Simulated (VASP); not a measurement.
# TiO2 (P1) in VASP: notebook

Runs on TiO2. Level: PBE. Tasks: relaxation of cell and atoms.

Program: VASP 6.6.1. These are calculated values, not measurements. Logs are shortened: lines on timing, memory, paths and dates and some standing lists are left out, and cuts for length are marked.

**1. The cell of the first run**

The typed cell holds 6 atoms: a = 4.599 Å, b = 4.659 Å, c = 3.001 Å, α = 91.03°, β = 91.62°, γ = 93.25°.

**2. Relaxation of cell and atoms, PBE**

INCAR reads:

```
SYSTEM = TiO2
PREC = Accurate
ENCUT = 600
EDIFF = 1E-7
ISMEAR = -1
SIGMA = 0.02
LREAL = .False.
LASPH = .True.
NELM = 120
ALGO = Normal
ISIF = 3
LWAVE = .False.
LCHARG = .False.
GGA = PE
IBRION = 2
NSW = 80
EDIFFG = -0.01
GGA_COMPAT = .False.
NELMIN = 4
```

KPOINTS reads:

```
regular mesh
0
Gamma
  3 3 5
  0 0 0
```

POSCAR reads:

```
TiO2
1.0
    4.5962600000     -0.1317250000     -0.0660630000
   -0.1317250000      4.6569960000     -0.0428510000
   -0.0422860000     -0.0274290000      3.0008300000
Ti O
2 4
Direct
   -0.0211930000     -0.0081802000      0.0225055000
    0.5110768000      0.5082384000      0.5152237000
    0.3161293000      0.3069830000      0.0048299000
    0.6942011000      0.7023125000     -0.0121499000
    0.2109133000      0.8109579000      0.4902951000
    0.8234298000      0.1945461000      0.4962048000
```

Potentials or basis: VASP PAW PBE potentials, release 64 (Ti_sv, O).

Command:

```
> cat potpaw_PBE.64/Ti_sv/POTCAR potpaw_PBE.64/O/POTCAR > POTCAR
> mpirun -np 1 vasp_std > vasp.out
```

OUTCAR:

```text
SYSTEM = TiO2
   PREC = Accurate
   ENCUT = 600
   EDIFF = 1E-7
   ISMEAR = -1
   LREAL = .False.
   LASPH = .True.
   NELM = 120
   ISIF = 3
   GGA = PE
   IBRION = 2
   NSW = 80
   EDIFFG = -0.01
   NELMIN = 4

 ion  position               nearest neighbor table
   1  0.979  0.992  0.023-   4 1.82   6 1.87   5 1.97   6 1.99   3 2.08   5 2.13
   2  0.511  0.508  0.515-   4 1.83   3 1.95   3 1.97   4 2.02   5 2.03   6 2.11
   3  0.316  0.307  0.005-   2 1.95   2 1.97   1 2.08
   4  0.694  0.702  0.988-   1 1.82   2 1.83   2 2.02
   5  0.211  0.811  0.490-   1 1.97   2 2.03   1 2.13
   6  0.823  0.195  0.496-   1 1.87   1 1.99   2 2.11

  LATTYP: Found a triclinic cell.
 ALAT       =     4.5986217265
 B/A-ratio  =     1.4633742071
 C/A-ratio  =     0.6526419090
 COS(alpha) =     0.0068442528
 COS(beta)  =     0.0281842247
 COS(gamma) =     0.7226476542

  Lattice vectors:

 A1 = (   4.5962600000,  -0.1317250000,  -0.0660630000)
 A2 = (   4.7279850000,  -4.7887210000,  -0.0232120000)
 A3 = (   0.0422860000,   0.0274290000,  -3.0008300000)

Analysis of symmetry for initial positions (statically):
=====================================================================
 Subroutine PRICEL returns:
 Original cell was already a primitive cell.

 Routine SETGRP: Setting up the symmetry group for a
 triclinic supercell.

 Subroutine GETGRP returns: Found  1 space group operations
 (whereof  1 operations were pure point group operations)
 out of a pool of  2 trial point group operations.

The static configuration has the point symmetry C_1 .

Analysis of symmetry for dynamics (positions and initial velocities):
=====================================================================
 Subroutine PRICEL returns:
 Original cell was already a primitive cell.

 Routine SETGRP: Setting up the symmetry group for a
 triclinic supercell.

 Subroutine GETGRP returns: Found  1 space group operations
 (whereof  1 operations were pure point group operations)
 out of a pool of  2 trial point group operations.

The dynamic configuration has the point symmetry C_1 .

 Subroutine INISYM returns: Found  1 space group operations
 (whereof  1 operations are pure point group operations),
 and found     1 'primitive' translations

----------------------------------------------------------------------------------------

                                     Primitive cell

  volume of cell :      64.1611

  direct lattice vectors                    reciprocal lattice vectors
     4.596260000 -0.131725000 -0.066063000     0.217790494  0.006189051  0.003125551
    -0.131725000  4.656996000 -0.042851000     0.006189052  0.214924636  0.002051725
    -0.042286000 -0.027429000  3.000830000     0.004883016  0.003205314  0.333339243

  length of vectors
     4.598621726  4.659055637  3.001253262     0.217900832  0.215023518  0.333390415

  position of ions in fractional coordinates (direct lattice)
     0.978807000  0.991819800  0.022505500
     0.511076800  0.508238400  0.515223700
     0.316129300  0.306983000  0.004829900
     0.694201100  0.702312500  0.987850100
     0.210913300  0.810957900  0.490295100
     0.823429800  0.194546100  0.496204800

  ion indices of the primitive-cell ions
   primitive index   ion index
                 1           1
                 2           2
                 3           3
                 4           4
                 5           5
                 6           6

----------------------------------------------------------------------------------------

 KPOINTS: regular mesh

Automatic generation of k-mesh.
 Grid dimensions read from file:
 generate k-points for:    3    3    5

 Generating k-lattice:

  Cartesian coordinates                     Fractional coordinates (reciprocal lattice)
     0.072596831  0.002063017  0.001041850     0.333333333 -0.000000000  0.000000000
     0.002063017  0.071641545  0.000683908     0.000000000  0.333333333  0.000000000
     0.000976603  0.000641063  0.066667849     0.000000000  0.000000000  0.200000000

  Length of vectors
     0.072633611  0.071674506  0.066678083

  Shift w.r.t. Gamma in fractional coordinates (k-lattice)
     0.000000000  0.000000000  0.000000000

 Subroutine IBZKPT returns following result:
 ===========================================

 Found     23 irreducible k-points:

 Following reciprocal coordinates:
            Coordinates               Weight
  0.000000  0.000000  0.000000      1.000000
  0.333333  0.000000 -0.000000      2.000000
  0.000000  0.333333 -0.000000      2.000000
  0.333333  0.333333  0.000000      2.000000
 -0.333333  0.333333  0.000000      2.000000
  0.000000  0.000000  0.200000      2.000000
[... 15 lines left out ...]
  0.333333 -0.333333  0.400000      2.000000
 -0.333333 -0.333333  0.400000      2.000000
   k-points           NKPTS =     23   k-points in BZ     NKDIM =     23   number of bands    NBANDS=     28
   number of dos      NEDOS =    301   number of ions     NIONS =      6
   total plane-waves  NPLWV =  38400
   dimension x,y,z NGX =    40 NGY =   40 NGZ =   24
   dimension x,y,z NGXF=    80 NGYF=   80 NGZF=   48
   ions per type =               2   4
   NGX,Y,Z   is equivalent  to a cutoff of  14.46, 14.27, 13.29 a.u.
   NGXF,Y,Z  is equivalent  to a cutoff of  28.92, 28.55, 26.59 a.u.
 SYSTEM =  TiO2
   PREC   = accura    normal or accurate (medium, high low for compatibility)
   ISTART =      0    job   : 0-new  1-cont  2-samecut
   ICHARG =      2    charge: 1-file 2-atom 10-const
   ISPIN  =      1    spin polarized calculation?
   LNONCOLLINEAR =      F non collinear calculations
   LSORBIT =      F    spin-orbit coupling
   LASPH  =      T    aspherical Exc in radial PAW
   ENCUT  =  600.0 eV  44.10 Ry    6.64 a.u.   9.18  9.31  5.99*2*pi/ulx,y,z
   NELM   =    120;   NELMIN=  4; NELMDL= -5     # of ELM steps
   EDIFF  = 0.1E-06   stopping-criterion for ELM
   LREAL  =      F    real-space projection
   EDIFFG = -.1E-01   stopping-criterion for IOM
   NSW    =     80    number of steps for IOM
   IBRION =      2    ionic relax: 0-MD 1-quasi-New 2-CG
   NFREE  =      1    steps in history (QN), initial steepest desc. (CG)
   ISIF   =      3    stress and relaxation
   ISYM   =      2    0-nonsym 1-usesym 2-fastsym
   POTIM  = 0.5000    time-step for ionic-motion
   TEBEG  =    0.0;   TEEND  =   0.0 temperature during run
   PSTRESS=    0.0 pullay stress
   NELECT =      48.0000    total number of electrons
   NUPDOWN=      -1.0000    fix difference up-down
   EMIN   =  10.00;   EMAX   =-10.00  energy-range for DOS
   EFERMI =   0.00;   METHOD = LEGACY
   ISMEAR =    -1;   SIGMA  =   0.02  broadening in eV -4-tet -1-fermi 0-gaus
   EFERMI_NEDOS =   21; number of points for ismear=-14 and -15
   IALGO  =     38    algorithm
   IMIX   =      4    mixing-type and parameters
     AMIX     =   0.40;   BMIX     =  1.00
     AMIX_MAG =   1.60;   BMIX_MAG =  1.00
  volume/ion in A,a.u.               =      10.69        72.16
  Fermi-wavevector in a.u.,A,eV,Ry     =   1.486157  2.808429 30.050672  2.208662
  Thomas-Fermi vector in A             =   2.599478
   LORBIT       =      0    0 simple, 1 ext, 2 COOP (PROOUT), +10 PAW based schemes
   GGA     = PE    functional components
   LHFCALC =     F    Hartree Fock is set to
   AEXX    =    0.0000 exact exchange contribution
   IVDW    =     0    specifies the selected vdW correction
   LEPSILON=     F    determine dielectric tensor
   LRPA    =     F    only Hartree local field effects (RPA)
 conjugate gradient relaxation of ions
 non-spin polarized calculation
  energy-cutoff  :      600.00
  volume of cell :       64.16
 maximum number of plane-waves:      2159
 NGX is ok and might be reduce to    40

--------------------------------------- Ionic step        1  -------------------------------------------

 number of electron      48.0000000 magnetization

 Free energy of the ion-electron system (eV)
  ---------------------------------------------------
  ext. energy  EPLUGINS =         0.00000000
  ---------------------------------------------------
  free energy    TOTEN  =       -53.19827632 eV

  energy without entropy =      -53.19827632  energy(sigma->0) =      -53.19827632

------------------------ aborting loop because EDIFF is reached ----------------------------------------

  FORCE on cell =-STRESS in cart. coord.  units (eV):
  Direction    XX          YY          ZZ          XY          YZ          ZX
  --------------------------------------------------------------------------------------
  -------------------------------------------------------------------------------------
  Total        1.6725505      1.6709356      0.3325242      5.6703502      2.2510501      1.8407854
  in kB       41.7655327     41.7252052      8.3035165    141.5952393     56.2113393     45.9665517
  external PRESSURE =      30.5980848 kB  Pullay stress =       0.0000000 kB
[... 101 lines left out ...]
  FREE ENERGIE OF THE ION-ELECTRON SYSTEM (eV)
  ---------------------------------------------------
  free  energy   TOTEN  =       -53.6426722905 eV

  energy  without entropy=      -53.6426722905  energy(sigma->0) =      -53.64267229

[... ionic steps 4 to 32 ...]

--------------------------------------- Ionic step       33  -------------------------------------------

 number of electron      48.0000013 magnetization

------------------------ aborting loop because EDIFF is reached ----------------------------------------

  FORCE on cell =-STRESS in cart. coord.  units (eV):
  Direction    XX          YY          ZZ          XY          YZ          ZX
  --------------------------------------------------------------------------------------
  -------------------------------------------------------------------------------------
  Total       -0.0076240     -0.0055323      0.0010407      0.0054751      0.0120601      0.0121909
  in kB       -0.1897143     -0.1376643      0.0258957      0.1362426      0.3001017      0.3033578
  external PRESSURE =      -0.1004943 kB  Pullay stress =       0.0000000 kB
[... 65 lines left out ...]
  energy  without entropy=      -53.6866973575  energy(sigma->0) =      -53.68669736

--------------------------------------- Ionic step       35  -------------------------------------------

 number of electron      48.0000013 magnetization

 Free energy of the ion-electron system (eV)
  ---------------------------------------------------
  ext. energy  EPLUGINS =         0.00000000
  ---------------------------------------------------
  free energy    TOTEN  =       -53.68670518 eV

  energy without entropy =      -53.68670518  energy(sigma->0) =      -53.68670518

 E-fermi :   4.9646     XC(G=0): -11.2402

 val. band max:        4.4723221761   @ k =   0.0000   0.0000   0.0000
 cond. band min:       6.5730176316   @ k =   0.3333   0.3333   0.0000
 fundamental gap:      2.1006954555
 Fermi energy:         4.9645828397

 k-point     1 :       0.0000    0.0000    0.0000
  band No.  band energies     occupation
      1     -52.4159      2.00000
      2     -52.4011      2.00000
      3     -28.7094      2.00000
      4     -28.7075      2.00000
      5     -28.5568      2.00000
      6     -28.5558      2.00000
[... 735 lines left out ...]
  FREE ENERGIE OF THE ION-ELECTRON SYSTEM (eV)
  ---------------------------------------------------
  free  energy   TOTEN  =       -53.6867051830 eV

  energy  without entropy=      -53.6867051830  energy(sigma->0) =      -53.68670518

 reached required accuracy - stopping structural energy minimisation
```

Run time: 17 min. Hardware: 1 thread of Intel Xeon 8259CL, shared host; peak memory 0.22 GiB.

Results:

```yaml
Free_energy: -53.6867 eV
Relaxed_volume: 10.73 Å³/atom
Relaxed_cell: a = 4.650 Å, b = 4.649 Å, c = 2.978 Å, α = 89.97°, β = 89.99°, γ = 89.98°
Space_group_after_relaxing_to_0.1_Å: P4_2nm (No. 102)
Energy_gained_by_relaxing: 81.4 meV/atom
Ionic_steps: 35
Pressure_after_relaxing: 0.0 GPa
Largest_force_after_relaxing: 0.008 eV/Å
Band_gap_on_the_k_mesh: 2.10 eV (least direct gap 2.13 eV)
```

Forces in eV/Å, atoms in the order of the input:
```
Ti   0.000 -0.005 -0.003
Ti   0.003 -0.001 -0.007
O   -0.002  0.000  0.006
O    0.001  0.001  0.003
O    0.001  0.000 -0.002
O   -0.002  0.005  0.003
```

Step by step:
| step | energy change (eV) | largest force (eV/Å) | pressure (GPa) | volume (Å³) |
| --- | --- | --- | --- | --- |
| 1 | 0.0000 | 3.0507 | 3.06 | 64.16 |
| 2 | -0.2231 | 2.3320 | -3.88 | 65.91 |
| 3 | -0.4444 | 0.5077 | -2.63 | 65.17 |
| 4 | -0.4445 | 0.4736 | -2.57 | 65.15 |
| 5 | -0.4709 | 0.2406 | 2.23 | 63.74 |
| 6 | -0.4727 | 0.2360 | 1.22 | 64.02 |
| 7 | -0.4816 | 0.1399 | -0.31 | 64.35 |
| 8 | -0.4816 | 0.1379 | -0.30 | 64.35 |
| 9 | -0.4839 | 0.0739 | 0.04 | 64.26 |
| 10 | -0.4839 | 0.0749 | 0.12 | 64.24 |
| 11 | -0.4847 | 0.0530 | -0.04 | 64.28 |
| 12 | -0.4847 | 0.0581 | -0.09 | 64.29 |
| 13 | -0.4850 | 0.0366 | 0.03 | 64.24 |
| 14 | -0.4850 | 0.0533 | 0.11 | 64.22 |
| 15 | -0.4852 | 0.0500 | 0.06 | 64.22 |
| 16 | -0.4856 | 0.0464 | -0.08 | 64.24 |
| 17 | -0.4858 | 0.0827 | -0.32 | 64.28 |
| 18 | -0.4859 | 0.0810 | -0.28 | 64.27 |
| 19 | -0.4861 | 0.0762 | -0.16 | 64.23 |
| 20 | -0.4863 | 0.0689 | 0.13 | 64.15 |
| 21 | -0.4865 | 0.0600 | 0.12 | 64.17 |
| 22 | -0.4868 | 0.0458 | 0.04 | 64.20 |
| 23 | -0.4868 | 0.0540 | -0.01 | 64.22 |
| 24 | -0.4870 | 0.0437 | -0.01 | 64.24 |
| 25 | -0.4873 | 0.0451 | -0.01 | 64.27 |
| 26 | -0.4875 | 0.0427 | -0.02 | 64.28 |
| 27 | -0.4877 | 0.0393 | 0.02 | 64.30 |
| 28 | -0.4879 | 0.0372 | 0.01 | 64.31 |
| 29 | -0.4882 | 0.0377 | 0.02 | 64.35 |
| 30 | -0.4883 | 0.0277 | 0.01 | 64.36 |
| 31 | -0.4884 | 0.0246 | 0.00 | 64.38 |
| 32 | -0.4884 | 0.0122 | -0.01 | 64.39 |
| 33 | -0.4884 | 0.0123 | -0.01 | 64.39 |
| 34 | -0.4884 | 0.0101 | 0.00 | 64.38 |
| 35 | -0.4884 | 0.0078 | 0.01 | 64.38 |

Final structure:
```cif
data_structure
_symmetry_space_group_name_H-M 'P 1'
_symmetry_Int_Tables_number 1
_cell_length_a 4.6499
_cell_length_b 4.6493
_cell_length_c 2.9779
_cell_angle_alpha 89.965
_cell_angle_beta 89.991
_cell_angle_gamma 89.978
_cell_volume 64.38
loop_
_atom_site_label
_atom_site_type_symbol
_atom_site_fract_x
_atom_site_fract_y
_atom_site_fract_z
_atom_site_occupancy
Ti1 Ti 0.00576 0.00293 0.02797 1
Ti2 Ti 0.50551 0.50299 0.52848 1
O1 O 0.30999 0.30632 0.99003 1
O2 O 0.70161 0.69817 0.99009 1
O3 O 0.20163 0.80635 0.49014 1
O4 O 0.81005 0.19809 0.49020 1
```

Caveat: the k points lie up to 0.45 Å⁻¹ apart in the final cell. A k mesh can miss the band edges.

(Part 1 of 2 ends here.)
